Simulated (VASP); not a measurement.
# ZnB4 (Pm-3m) in VASP: notebook, part 2 of 2

VASP 6.6.1. The steps go on from the part before.

## Step 3: Relaxation of cell and atoms, PBE

This run uses another cell than the first one, of 12.58 Å³/atom.

File INCAR:

```
SYSTEM = ZnB4
  PREC = Accurate
  ENCUT = 500
  EDIFF = 1E-7
  ISMEAR = 0
  SIGMA = 0.1
  LREAL = .False.
  LASPH = .True.
  NELM = 120
  ALGO = Normal
  ISIF = 3
  LWAVE = .False.
  LCHARG = .False.
  GGA = PE
  IBRION = 2
  NSW = 100
  EDIFFG = -0.01
  GGA_COMPAT = .False.
  NELMIN = 4
```

File KPOINTS:

```
regular mesh
0
Gamma
  10 10 10
  0 0 0
```

File POSCAR:

```
ZnB4
1.0
    3.9764861378      0.0000000000      0.0000000000
    0.0000000000      3.9764861378      0.0000000000
    0.0000000000      0.0000000000      3.9764861378
Zn B
1 4
Direct
    0.0000000000      0.0000000000      0.0000000000
    0.5000000000      0.5000000000      0.5000000000
    0.5000000000      0.0000000000      0.0000000000
    0.0000000000      0.5000000000      0.0000000000
    0.0000000000      0.0000000000      0.5000000000
```

Potentials or basis: VASP PAW PBE potentials, release 64 (Zn, B).

Launch:

```console
$ cat potpaw_PBE.64/Zn/POTCAR potpaw_PBE.64/B/POTCAR > POTCAR
$ mpirun -np 1 vasp_std > vasp.out
```

OUTCAR:

```text
SYSTEM = ZnB4
   PREC = Accurate
   ENCUT = 500
   EDIFF = 1E-7
   ISMEAR = 0
   LREAL = .False.
   LASPH = .True.
   NELM = 120
   ISIF = 3
   GGA = PE
   IBRION = 2
   NSW = 100
   EDIFFG = -0.01
   NELMIN = 4

 ion  position               nearest neighbor table
   1  0.000  0.000  0.000-   3 1.99   4 1.99   5 1.99   5 1.99   4 1.99   3 1.99
   2  0.500  0.500  0.500-
   3  0.500  0.000  0.000-   1 1.99   1 1.99
   4  0.000  0.500  0.000-   1 1.99   1 1.99
   5  0.000  0.000  0.500-   1 1.99   1 1.99

  LATTYP: Found a simple cubic cell.
 ALAT       =     3.9764861378

  Lattice vectors:

 A1 = (   3.9764861378,   0.0000000000,   0.0000000000)
 A2 = (   0.0000000000,   3.9764861378,   0.0000000000)
 A3 = (   0.0000000000,   0.0000000000,   3.9764861378)

Analysis of symmetry for initial positions (statically):
=====================================================================
 Subroutine PRICEL returns:
 Original cell was already a primitive cell.

 Routine SETGRP: Setting up the symmetry group for a
 simple cubic supercell.

 Subroutine GETGRP returns: Found 48 space group operations
 (whereof 48 operations were pure point group operations)
 out of a pool of 48 trial point group operations.

The static configuration has the point symmetry O_h .

Analysis of symmetry for dynamics (positions and initial velocities):
=====================================================================
 Subroutine PRICEL returns:
 Original cell was already a primitive cell.

 Routine SETGRP: Setting up the symmetry group for a
 simple cubic supercell.
[... 183 lines left out ...]
 -----------------------------------------------------------------------------------
      0.00000      0.00000      0.00000         0.000000      0.000000      0.000000
      1.98824      1.98824      1.98824         0.000000      0.000000      0.000000
      1.98824      0.00000      0.00000         0.000000      0.000000      0.000000
      0.00000      1.98824      0.00000         0.000000      0.000000      0.000000
      0.00000      0.00000      1.98824         0.000000      0.000000      0.000000
 -----------------------------------------------------------------------------------
    total drift:                                0.000000     -0.000000      0.000000

  FREE ENERGIE OF THE ION-ELECTRON SYSTEM (eV)
  ---------------------------------------------------
  free  energy   TOTEN  =       -14.6446969802 eV

  energy  without entropy=      -14.6284763897  energy(sigma->0) =      -14.63658668

--------------------------------------- Ionic step        2  -------------------------------------------

 number of electron      24.0000030 magnetization

 Free energy of the ion-electron system (eV)
  ---------------------------------------------------
  ext. energy  EPLUGINS =         0.00000000
  ---------------------------------------------------
  free energy    TOTEN  =       -14.64507633 eV

  energy without entropy =      -14.62873983  energy(sigma->0) =      -14.63690808

 E-fermi :   2.9280     XC(G=0): -10.3731

 val. band max:        2.9046520500   @ k =   0.2000   0.1000   0.1000
 cond. band min:       2.9310214890   @ k =   0.3000   0.2000   0.0000
 fundamental gap:      0.0263694391
 Fermi energy:         2.9280489979

 k-point     1 :       0.0000    0.0000    0.0000
  band No.  band energies     occupation
      1      -8.8634      2.00000
      2      -6.6837      2.00000
      3      -6.6837      2.00000
      4      -5.7626      2.00000
      5      -5.7626      2.00000
      6      -5.7626      2.00000
[... 433 lines left out ...]
      3      -6.6009      2.00000
      4      -5.8563      2.00000
      5      -5.8468      2.00000
      6      -5.7808      2.00000
[... 8 lines left out ...]
     15       4.4174      0.00000
     16       5.2345      0.00000

 [... further k-points ...]
[... 5 lines left out ...]
  --------------------------------------------------------------------------------------
  -------------------------------------------------------------------------------------
  Total       -0.0236386     -0.0236386     -0.0236386     -0.0000000      0.0000000     -0.0000000
  in kB       -0.6049965     -0.6049965     -0.6049965     -0.0000000      0.0000000     -0.0000000
  external PRESSURE =      -0.6049965 kB  Pullay stress =       0.0000000 kB

 VOLUME and BASIS-vectors are now :
 -----------------------------------------------------------------------------
  energy-cutoff  :      500.00
  volume of cell :       62.60
      direct lattice vectors                 reciprocal lattice vectors
     3.970634636  0.000000000  0.000000000     0.251848909 -0.000000000  0.000000000
     0.000000000  3.970634636  0.000000000    -0.000000000  0.251848909 -0.000000000
    -0.000000000  0.000000000  3.970634636     0.000000000 -0.000000000  0.251848909

 POSITION                                       TOTAL-FORCE (eV/Angst)
 -----------------------------------------------------------------------------------
      0.00000      0.00000      0.00000         0.000000      0.000000      0.000000
      1.98532      1.98532      1.98532        -0.000000      0.000000      0.000000
      1.98532      0.00000      0.00000         0.000000      0.000000      0.000000
      0.00000      1.98532      0.00000         0.000000      0.000000      0.000000
     -0.00000      0.00000      1.98532         0.000000      0.000000      0.000000
 -----------------------------------------------------------------------------------
    total drift:                                0.000000     -0.000000      0.000000

  FREE ENERGIE OF THE ION-ELECTRON SYSTEM (eV)
  ---------------------------------------------------
  free  energy   TOTEN  =       -14.6450763323 eV

  energy  without entropy=      -14.6287398322  energy(sigma->0) =      -14.63690808

 reached required accuracy - stopping structural energy minimisation
```

It used 77 s of CPU time on 1 thread of Intel(R) Xeon(R) Processor (Emerald Rapids), with other jobs on the host.

What came out:

```yaml
Free_energy: -14.6451 eV
Relaxed_volume: 12.52 Å³/atom
Relaxed_cell: a = 3.971 Å, b = 3.971 Å, c = 3.971 Å, α = 90.00°, β = 90.00°, γ = 90.00°
Space_group_after_relaxing_to_0.1_Å: Pm-3m (No. 221)
Energy_gained_by_relaxing: 0.1 meV/atom
Ionic_steps: 2
Pressure_after_relaxing: -0.1 GPa
Band_gap_on_the_k_mesh: zero (bands 12 and 13 overlap by 3.93 eV)
```

The path:
| step | energy change (eV) | largest force (eV/Å) | pressure (GPa) | volume (Å³) |
| --- | --- | --- | --- | --- |
| 1 | 0.0000 | 0.0000 | -0.39 | 62.88 |
| 2 | -0.0004 | 0.0000 | -0.06 | 62.60 |

Final structure:
```
Zn B
1.0
     3.97063    0.00000    0.00000
     0.00000    3.97063    0.00000
     0.00000    0.00000    3.97063
Zn B
1 4
Direct
  0.00000 0.00000 0.00000
  0.50000 0.50000 0.50000
  0.50000 0.00000 0.00000
  0.00000 0.50000 0.00000
  0.00000 0.00000 0.50000
```

Levels at points of the mesh, in eV from the Fermi level:
```tsv
k point	band 8	band 9	band 10	band 11	band 12	band 13	band 14	band 15	band 16
(0.00, 0.00, 0.00)	-4.06	-4.06	-3.60	-2.06	-2.06	1.60	1.60	1.60	2.66
(0.50, 0.00, 0.00)	-2.86	-2.86	-2.77	-1.54	-0.46	-0.46	0.02	1.02	3.28
(0.50, 0.50, 0.00)	-7.44	-5.87	-1.86	0.21	0.49	0.49	1.00	1.28	1.28
(0.50, 0.50, 0.50)	-6.36	-6.36	-4.70	-3.38	-3.38	-3.38	5.12	5.12	5.29
```

The gap in the log of VASP goes by the Fermi energy; the results here count the filled bands.